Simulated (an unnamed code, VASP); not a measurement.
## SrY3: VASP beside the unnamed code

The input INCAR:

```
PREC     = Accurate       # precision mode
ENCUT    = 600            # plane-wave cutoff, eV
EDIFF    = 1E-6           # SCF threshold, eV
ISMEAR   = 0              # smearing method
SIGMA    = 0.1            # smearing width, eV
LREAL    = False          # projectors in reciprocal space
LASPH    = True           # aspherical terms in the spheres
NELM     = 60             # most SCF steps
ALGO     = Normal         # electronic algorithm
ISIF     = 3              # what is computed and relaxed
LWAVE    = False          # write WAVECAR
LCHARG   = False          # write CHGCAR
GGA      = PE             # functional
IBRION   = 2              # ionic algorithm
NSW      = 90             # ionic steps
EDIFFG   = -0.04          # ionic threshold
```

File KPOINTS:

```
Automatic mesh
0
Gamma
  4 4 4
```

Contents of POSCAR:

```
SrY3
1.0
    4.7939590807      0.0000000000      0.0000000000
    0.0000000000      4.7939590807      0.0000000000
    0.0000000000      0.0000000000      4.7939590807
Sr Y
1 3
Direct
    0.0000000000      0.0000000000      0.0000000000
    0.0000000000      0.5000000000      0.5000000000
    0.5000000000      0.0000000000      0.5000000000
    0.5000000000      0.5000000000      0.0000000000
```

Input for the unnamed code:

```yaml
crystal:
  lattice:
    - [4.7939590807, 0.0, 0.0]
    - [0.0, 4.7939590807, 0.0]
    - [0.0, 0.0, 4.7939590807]
  atoms:
    - { symbol: Sr, position: [0.0, 0.0, 0.0] }
    - { symbol: "Y", position: [0.0, 0.5, 0.5] }
    - { symbol: "Y", position: [0.5, 0.0, 0.5] }
    - { symbol: "Y", position: [0.5, 0.5, 0.0] }
basis:
  ecutwfc: 420
kpoints:
  mp_grid: { grid: [4, 4, 4] }
hamiltonian:
  xc: pbe
scf:
  occupations: { method: gaussian, width: 0.1 }
  lower_state_search: "off"
output:
  forces: true
  stress: true
  eigenvalues: true
relax:
  adjacent_minimum: "off"
  f_tol: 0.04
  max_steps: 70
  cell: { stress_tol: 0.4 }
```

Alike in both runs: task relaxation of cell and atoms; functional PBE; k mesh 4 × 4 × 4; occupations gaussian, width 0.1 eV; no spin polarisation.

|  | VASP | unnamed code |
| --- | --- | --- |
| version | VASP 6.6.1 | unnamed code |
| potentials or method | VASP PAW PBE potentials, release 64 (Sr_sv, Y_sv), cutoff 600 eV | scalar-relativistic, plane waves, PAW |
| valence electrons in the cell | 43 | 43 |

```tsv
	VASP	unnamed code	unnamed code less VASP
gap on the k mesh at the Fermi level, each at its own relaxed structure (eV)	none	none	-
relaxed volume (Å³/atom)	35.98	35.94	-0.039
relaxed cell length with the largest relative difference (Å)	5.241	5.239	-0.0019
```

A gap of «none» marks a metal or a gap that the smearing closes.

Noted on VASP's run: the volume moved by over 15 %.

Cost of the runs:

- unnamed code: 11 s of wall time on 1 thread of an Arm Neoverse V1, started by `dft run input.yaml --threads 1 --pin off --max-ram 2560MiB --backend cpu --events-out ev --progress --plain --runs-dir out`.

Each time is that of a single run on a host shared with other jobs, which can slow it. The unnamed code's time covers its whole relaxation, of 5 steps. The unnamed code was a development build.
